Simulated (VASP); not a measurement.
Set up this calculation in VASP 6.6.1, as the native input.

```
Task                   : relaxation of the atoms
Functional             : PBE
Potentials or basis    : VASP PAW PBE potentials, release 64 (Sn_d, Zn, N)
Cutoff                 : 520 eV
k mesh                 : 7 × 7 × 3
Occupations            : fermi-dirac, width 0.05 eV
Spin                   : no spin polarisation
Dipole correction      : no
Further INCAR settings : ALGO = Normal; EDIFF = 1e-07; IBRION = 2; EDIFFG = -0.01; NSW = 60
```

The structure of ZnSn2N2 lies in POSCAR:

```
ZnSn2N2
1.0
    3.3523260000      0.0000000000      0.0000000000
    0.0000000000      3.3523260000      0.0000000000
    0.0000000000      0.0000000000      8.2254931800
Sn Zn N
2 1 2
Direct
    0.5000000000      0.5000000000      0.3058270000
    0.5000000000      0.5000000000      0.6941730000
    0.0000000000      0.0000000000      0.0000000000
    0.0000000000      0.5000000000      0.8541900000
    0.5000000000      0.0000000000      0.1458100000
```

These files were run (other wordings do the same):

INCAR

```
SYSTEM = ZnSn2N2
  ALGO = Normal
  EDIFF = 1E-7
  EDIFFG = -0.01
  ENCUT = 520
  GGA = PE
  IBRION = 2
  ISIF = 2
  ISMEAR = -1
  LASPH = .TRUE.
  LCHARG = .FALSE.
  LREAL = .FALSE.
  LWAVE = .FALSE.
  NELM = 60
  NSW = 60
  PREC = Accurate
  SIGMA = 0.05
```

KPOINTS

```
k-points
0
G
  7 7 3
  0 0 0
```

Potentials or basis: VASP PAW PBE potentials, release 64 (Sn_d, Zn, N).

The run is started by

```sh
$ cat potpaw_PBE.64/Sn_d/POTCAR potpaw_PBE.64/Zn/POTCAR potpaw_PBE.64/N/POTCAR > POTCAR
$ mpirun -np 1 vasp_std > vasp.out
```

Results of the run:

```
Energy gained by relaxing    : 1.5 meV/atom
Ionic steps                  : 6
Pressure after relaxing      : -1.1 GPa
Largest force after relaxing : 0.004 eV/Å
Band gap on the k mesh       : zero (bands 25 and 26 overlap by 1.02 eV)
```

Caveat: spin-orbit coupling is left out, which moves the levels of the heavy elements.

Wall time 6.8 min on 1 thread of Intel(R) Xeon(R) Processor (Emerald Rapids), on a shared host, peak memory 0.24 GiB.
